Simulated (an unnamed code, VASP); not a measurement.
One calculation of CsV, two programs

```
Cs V
1.0
     0.00000    3.97341    3.97341
     3.97341    0.00000    3.97341
     3.97341    3.97341    0.00000
Cs V
2 2
Direct
  0.50000 0.50000 0.50000
  0.75000 0.75000 0.75000
  0.00000 0.00000 0.00000
  0.25000 0.25000 0.25000
```

Alike in both runs: task relaxation of cell and atoms; functional PBE; k mesh 4 × 4 × 4; occupations gaussian, width 0.1 eV; collinear spin.

```csv
,VASP,unnamed code
version,VASP 6.6.1,unnamed code
potentials or method,"VASP PAW PBE potentials, release 64 (Cs_sv, V_sv), cutoff 600 eV","scalar-relativistic, plane waves, PAW"
valence electrons in the cell,44,44
```

VASP gave:

| Quantity | Value |
| --- | --- |
| gap on the k mesh at the Fermi level, each at its own relaxed structure (eV) | none |
| net moment per atom (μB) | 2.07 |
| size of the moment on the site where the two differ most (μB) | 3.05 |
| relaxed volume (Å³/atom) | 39.48 |
| relaxed length of the cell vector where the two differ most in proportion (Å) | 6.067 |

What did the unnamed code give for the same quantities?

gap on the k mesh at the Fermi level, each at its own relaxed structure (eV): none; net moment per atom (μB): 2.07; size of the moment on the site where the two differ most (μB): 3.52; relaxed volume (Å³/atom): 39.21; relaxed length of the cell vector where the two differ most in proportion (Å): 6.053.

Site moments also hang on the region over which each program counts them. A gap of «none» marks a metal or a gap that the smearing closes.

Spin-orbit coupling is off throughout. Noted on VASP's run: the volume moved by over 15 %.

Run times:

|  | VASP | unnamed code |
| --- | --- | --- |
| wall time | not given | 30 s |
| run on | 1 core | 1 thread |
| processor | Intel Xeon 6975P-C (Granite Rapids) | Arm Neoverse V2 |
| launch command | `mpirun -np 1 vasp_std > vasp.out` | `dft run input.yaml --threads 1 --pin off --max-ram 2560MiB --backend cpu --events-out ev --progress --plain --runs-dir out` |

Each run was timed once on a host shared with other jobs, which can slow it. The unnamed code's time covers its whole relaxation, of 6 steps. The unnamed code was a development build.
